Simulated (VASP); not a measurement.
Runs of VASP 6.6.1 on WC. The structure is that of space group P-6m2 (No. 187), or close to it. The cells are those of the table. 

```tsv
cell	gap on the mesh (eV)	pressure (GPa)
a = 2.906, b = 2.907, c = 2.837 Å, angles 90.0, 90.0, 120.0°, 2 atoms	none	(b)
a = 2.845, b = 2.845, c = 2.961 Å, angles 90.0, 90.0, 120.0°, 2 atoms	none	-3.8
a = 2.974, b = 2.974, c = 2.709 Å, angles 90.0, 90.0, 120.0°, 2 atoms	none	(a)
a = 2.875, b = 2.875, c = 2.899 Å, angles 90.0, 90.0, 120.0°, 2 atoms	none	-3.4
a = 2.940, b = 2.940, c = 2.773 Å, angles 90.0, 90.0, 120.0°, 2 atoms	none	-0.5
```

Alike in all rows: task single point; level PBEsol; potentials or basis VASP PAW PBE potentials, release 64 (W_sv, C); no spin polarisation; k mesh 12 × 12 × 11; cutoff (eV) 600; smearing fermi-dirac 0.1 eV.

Problem. Fill in the values left out.

Solution. (a) 2.2; (b) -2.3.

Caveats: the PAW data sets were made with another functional, which shifts forces and pressure a little; spin-orbit coupling is left out, which moves the levels of the heavy elements; the stress differs along the axes, from -35 to 12 GPa (at least some runs); the stress differs along the axes, from -15 to 36 GPa (at least some runs); the stress differs along the axes, from -20 to 5 GPa (at least some runs); the stress differs along the axes, from -9 to 16 GPa (at least some runs).

A k mesh can miss the band edges, and the runs leave out spin-orbit coupling on W.

A gap of «none» marks levels without a gap at the run's occupations.

Cost: 5 timed runs behind this (PBEsol single point; inputs of 2 atoms) took 20 to 32 s of wall time each (median 23 s), on one MPI rank of Intel Xeon (Emerald Rapids) or Intel Xeon 8481C. Launch command: `mpirun -np 1 vasp_std > vasp.out`. The hosts were shared with other jobs, which can slow a run.
